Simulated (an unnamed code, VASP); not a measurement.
InCuO: VASP beside the unnamed code

```
In Cu O
1.0
     3.62372    0.00357   -0.00163
    -0.00410    4.69429   -0.00356
     0.00267    0.00544    6.21147
In Cu O
2 2 2
Direct
  0.49991 0.52014 0.25012
  0.50010 0.47985 0.74991
  0.99998 0.00003 0.99999
  0.00000 0.99999 0.49999
  0.99996 0.21579 0.24998
  0.00005 0.78420 0.75002
```

Change from the starting cell: cell x2, atoms moved at random (sigma 0.05 Å) and cell strained at random (1.5 %), then relaxed without symmetry.

Alike in both runs: functional PBE; k mesh 6 × 6 × 4; occupations gaussian, width 0.2 eV; no spin polarisation.

The unnamed code relaxed the structure, and its values are those at the end. VASP's run is a single point on that final structure, the one shown.

|  | VASP | unnamed code |
| --- | --- | --- |
| version | VASP 6.6.1 | unnamed code |
| potentials or method | VASP PAW PBE potentials, release 64 (In_d, Cu, O) | scalar-relativistic, plane waves, PAW |
| plane-wave cutoff (eV) | 520 | 420 |
| valence electrons in the cell | 60 | 76 |

VASP gave:

| Property | Result |
| --- | --- |
| gap on the k mesh at the Fermi level (eV) | none |
| pressure (GPa) | 0.3 |
| rms of the force components (eV/Å) | 0.032 |

Q: Estimate the unnamed code's values.

A: gap on the k mesh at the Fermi level (eV): none; pressure (GPa): 0.0; rms of the force components (eV/Å): 0.004.

A gap of «none» marks a metal or a gap that the smearing closes. VASP's potentials hold 60 valence electrons a cell and the unnamed code's 76, so a difference there can come from the potentials and not from the codes.

Cost of the runs:

|  | VASP | unnamed code |
| --- | --- | --- |
| wall time | not given | 298 s |
| run on | 1 core | 1 thread |
| processor | Intel Xeon 6975P-C (Granite Rapids) | AMD EPYC 9R45 (Zen 5) |
| launch command | `mpirun -np 1 vasp_std > vasp.out` | `dft run input.yaml --threads 1 --pin off --max-ram 2560MiB --backend cpu --events-out ev --progress --plain --runs-dir out` |

Each time is that of a single run on a shared host, so it is rough. The unnamed code's time covers its whole relaxation, of 19 steps. The unnamed code was a development build. These times show the scale of the cost.
